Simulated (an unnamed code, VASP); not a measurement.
# One calculation of Te2Mo, two programs

```xyz
6
Lattice="3.4563 0.0000 0.0000 -1.7282 2.9933 0.0000 0.0000 0.0000 13.5725" Properties=species:S:1:pos:R:3 pbc="T T T"
Te    0.0000    1.9955    5.1959
Te    1.7282    0.9978    8.3767
Te    1.7282    0.9978   11.9821
Te    0.0000    1.9955    1.5904
Mo    0.0000    1.9955   10.1794
Mo    1.7282    0.9978    3.3931
```

Alike in both runs: task relaxation of cell and atoms; functional PBE; dispersion D3(BJ); k mesh 12 × 12 × 2; occupations gaussian, width 0.02 eV; no spin polarisation.

```csv
,VASP,unnamed code
version,VASP 6.6.1,unnamed code
potentials or method,"VASP PAW PBE potentials, release 64 (Te, Mo_sv), cutoff 500 eV","scalar-relativistic, plane waves, PAW"
valence electrons in the cell,52,92
```

The unnamed code gave:

* gap on the k mesh at the Fermi level, each at its own relaxed structure (eV): 0.66
* relaxed volume (Å³/atom): 24.18
* relaxed length of the cell vector where the two differ most in proportion (Å): 13.707

Problem. Estimate VASP's values.

Solution. gap on the k mesh at the Fermi level, each at its own relaxed structure (eV): 0.64; relaxed volume (Å³/atom): 24.15; relaxed length of the cell vector where the two differ most in proportion (Å): 13.693.

VASP's potentials hold 52 valence electrons a cell and the unnamed code's 92, so a difference there can come from the potentials and not from the codes. The unnamed code's warnings: relaxed geometry near dispersion switch.

Neither program's run includes spin-orbit coupling.

Run times:

- unnamed code: 45 s of wall time on 1 thread of an Intel Xeon 6975P-C (Granite Rapids), started by `dft run input.yaml --threads 1 --pin off --max-ram 2560MiB --backend cpu --events-out ev --progress --plain --runs-dir out`.

Each time is that of a single run on a shared host, so it is rough. The unnamed code's time covers its whole relaxation, of 6 steps. The unnamed code was a development build. These times show the scale of the cost.
